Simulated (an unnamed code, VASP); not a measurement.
MgO: VASP beside the unnamed code

```xyz
2
Lattice="0.1093 2.1581 2.1581 2.1581 0.1093 2.1581 2.1581 2.1581 0.1093" Properties=species:S:1:pos:R:3 pbc="T T T"
Mg    0.0000    0.0000    0.0000
O     2.2128    2.2128    2.2128
```

Alike in both runs: task single point; functional r2SCAN; k mesh 10 × 10 × 10; occupations gaussian, width 0.05 eV; no spin polarisation.

|  | VASP | unnamed code |
| --- | --- | --- |
| version | VASP 6.6.1 | unnamed code |
| potentials or method | VASP PAW PBE potentials, release 64 (Mg_sv, O) | scalar-relativistic, plane waves, PAW |
| plane-wave cutoff (eV) | 920 | 500 |
| valence electrons in the cell | 16 | 16 |

The unnamed code gave:

```
gap on the k mesh at the Fermi level (eV)                     : 5.34
least direct gap on the mesh (eV)                             : 5.34
pressure (GPa)                                                : 0.1
traceless stress, the component that is largest in VASP (GPa) : -8.92
```

Question: Which values does VASP return?

Answer: gap on the k mesh at the Fermi level (eV): 5.36; least direct gap on the mesh (eV): 5.36; pressure (GPa): 0.4; traceless stress, the component that is largest in VASP (GPa): -8.91.

VASP's potentials were made for PBE, not for r2SCAN. The functional is the same, so the differences come from potentials, cutoffs and numerics.

How long it took:

|  | VASP | unnamed code |
| --- | --- | --- |
| wall time | not given | 4.7 s |
| run on | 1 core | 1 thread |
| processor | Intel Xeon Platinum 8488C (Sapphire Rapids) | Arm Neoverse V1 |
| launch command | `mpirun -np 1 vasp_std > vasp.out` | `dft run input.yaml --threads 1 --pin off --max-ram 2560MiB --backend cpu --events-out ev --progress --plain --runs-dir out` |

Each time is that of a single run on a shared host, so it is rough. A time includes anything else that the run computed. The unnamed code was a development build. These times show the scale of the cost.
